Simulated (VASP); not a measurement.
A run of VASP 6.6.1 is set up as follows.

POSCAR

```
InGa3P4
1.0
    3.9670754872      0.0000000000      0.0000000000
    0.0000000000      3.9670754872      0.0000000000
    0.0000000000      0.0000000000     11.2753582678
Ga P In
3 4 1
Direct
    0.0000000000      0.0000000000      0.7597565196
    0.5000000000      0.5000000000      0.0000000000
    0.0000000000      0.0000000000      0.2402434804
    0.0000000000      0.5000000000      0.8799512549
    0.5000000000      0.0000000000      0.1200487451
    0.0000000000      0.5000000000      0.3591235570
    0.5000000000      0.0000000000      0.6408764430
    0.5000000000      0.5000000000      0.5000000000
```

The input INCAR.step1:

```
PREC = Accurate ; ENCUT = 600
ISMEAR = -1 ; SIGMA = 0.02
LREAL = False ; LASPH = True
NELM = 100 ; GGA = PE
ALGO = Normal ; EDIFF = 1E-4
LWAVE = True ; LCHARG = False
```

File INCAR.step2:

```
PREC = Accurate ; ENCUT = 600
EDIFF = 1E-7 ; ISMEAR = -1
SIGMA = 0.02 ; LREAL = False
LASPH = True ; NELM = 100
ALGO = Normal ; ISIF = 3
LWAVE = False ; LCHARG = False
METAGGA = R2SCAN ; LMIXTAU = True
IBRION = 2 ; NSW = 80
EDIFFG = -0.005 ; ISTART = 1
```

The input KPOINTS:

```
regular mesh
0
Gamma
  6 6 2
```

Potentials or basis: VASP PAW PBE potentials, release 64 (Ga_d, P, In_d).

Launch:

```sh
$ cat potpaw_PBE.64/Ga_d/POTCAR potpaw_PBE.64/P/POTCAR potpaw_PBE.64/In_d/POTCAR > POTCAR
$ cp INCAR.step1 INCAR
$ mpirun -np 1 vasp_std > vasp.out
$ cp INCAR.step2 INCAR
$ mpirun -np 1 vasp_std > vasp.out
```

Problem. What does it give for the space group after relaxing (to 0.1 Å)?

Solution. P-4m2 (No. 115).

Problem. Estimate the relaxed volume.

Solution. 21.53 Å³/atom.

Problem. Estimate the relaxed cell.

Solution. a = 3.926 Å, b = 3.926 Å, c = 11.173 Å, α = 90.00°, β = 90.00°, γ = 90.00°.

Problem. Estimate the band gap on the k mesh.

Solution. 1.73 eV (least direct gap 1.77 eV).

Final structure:
```cif
data_structure
_symmetry_space_group_name_H-M 'P 1'
_symmetry_Int_Tables_number 1
_cell_length_a 3.9260
_cell_length_b 3.9260
_cell_length_c 11.1730
_cell_angle_alpha 90.000
_cell_angle_beta 90.000
_cell_angle_gamma 90.000
_cell_volume 172.22
loop_
_atom_site_label
_atom_site_type_symbol
_atom_site_fract_x
_atom_site_fract_y
_atom_site_fract_z
_atom_site_occupancy
Ga1 Ga 0.00000 0.00000 0.75994 1
Ga2 Ga 0.50000 0.50000 0.00000 1
Ga3 Ga 0.00000 0.00000 0.24006 1
P1 P 0.00000 0.50000 0.88003 1
P2 P 0.50000 0.00000 0.11997 1
P3 P 0.00000 0.50000 0.35883 1
P4 P 0.50000 0.00000 0.64117 1
In1 In 0.50000 0.50000 0.50000 1
```

Caveat: the PAW data sets were made with another functional, which shifts forces and pressure a little; spin-orbit coupling is left out, which moves the levels of the heavy elements. A k mesh can miss the band edges.

Timing: the r2SCAN cell relaxation behind this (8 atoms in its input) took 91 min (wall time) on one MPI rank of virtual AMD Turin. The host was shared with other jobs, which can slow a run.
